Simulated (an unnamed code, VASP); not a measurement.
**Ni in VASP and in the unnamed code**

Contents of INCAR:

```
SYSTEM = Ni
ALGO = Fast
EDIFF = 1E-6
ENCUT = 520
GGA = PS
ISIF = 2
ISMEAR = 0
ISPIN = 2
LASPH = .True.
LCHARG = .False.
LMAXMIX = 4
LORBIT = 11
LREAL = .False.
LWAVE = .False.
MAGMOM = 2 2 2 2
NBANDS = 32
NELM = 150
PREC = Accurate
SIGMA = 0.1
```

File KPOINTS:

```
k-points
0
Gamma
  8 8 4
  0 0 0
```

The input POSCAR:

```
Ni
1.0
    2.3194828477     -1.5330007243      0.0000000000
    2.3194828477      1.5330007243      0.0000000000
    0.0000000000      0.0000000000      6.2534920057
Ni
4
Direct
    0.8500000000      0.1500000000      0.1170000000
    0.6500000000      0.3500000000      0.6170000000
    0.1500000000      0.8500000000      0.8830000000
    0.3500000000      0.6500000000      0.3830000000
```

Input for the unnamed code:

```yaml
crystal:
  lattice:
    - [2.3194828477, -1.5330007243, 0.0]
    - [2.3194828477, 1.5330007243, 0.0]
    - [0.0, 0.0, 6.2534920057]
  atoms:
    - { symbol: Ni, position: [0.85, 0.15, 0.117], spin: 2.0 }
    - { symbol: Ni, position: [0.65, 0.35, 0.617], spin: 2.0 }
    - { symbol: Ni, position: [0.15, 0.85, 0.883], spin: 2.0 }
    - { symbol: Ni, position: [0.35, 0.65, 0.383], spin: 2.0 }
basis:
  ecutwfc: 420
kpoints:
  mp_grid: { grid: [8, 8, 4] }
hamiltonian:
  xc: pbesol
scf:
  occupations: { method: gaussian, width: 0.1 }
  lower_state_search: "off"
output:
  forces: true
  stress: true
  eigenvalues: true
  populations: true
magnetization:
  spin_polarized: true
```

Alike in both runs: task single point; functional PBEsol; k mesh 8 × 8 × 4; occupations gaussian, width 0.1 eV; collinear spin.

|  | VASP | unnamed code |
| --- | --- | --- |
| version | VASP 6.6.1 | unnamed code |
| potentials or method | VASP PAW PBE potentials, release 64 (Ni) | scalar-relativistic, plane waves, PAW |
| plane-wave cutoff (eV) | 520 | 420 |
| valence electrons in the cell | 40 | 72 |

VASP gave:

* gap on the k mesh at the Fermi level (eV): none
* rms of the force components (eV/Å): 5.996
* net moment per atom (μB): 0.63
* size of the moment on the site where the two differ most (μB): 0.62

Question: Which values does the unnamed code return?

Answer: gap on the k mesh at the Fermi level (eV): none; rms of the force components (eV/Å): 6.555; net moment per atom (μB): 0.64; size of the moment on the site where the two differ most (μB): 0.61.

VASP's potentials were made for PBE, not for PBEsol. Site moments also hang on the region over which each program counts them. Atom by atom the forces differ by 0.560 eV/Å (rms over components). A gap of «none» marks a metal or a gap that the smearing closes. VASP's potentials hold 40 valence electrons a cell and the unnamed code's 72, so a difference there can come from the potentials and not from the codes.
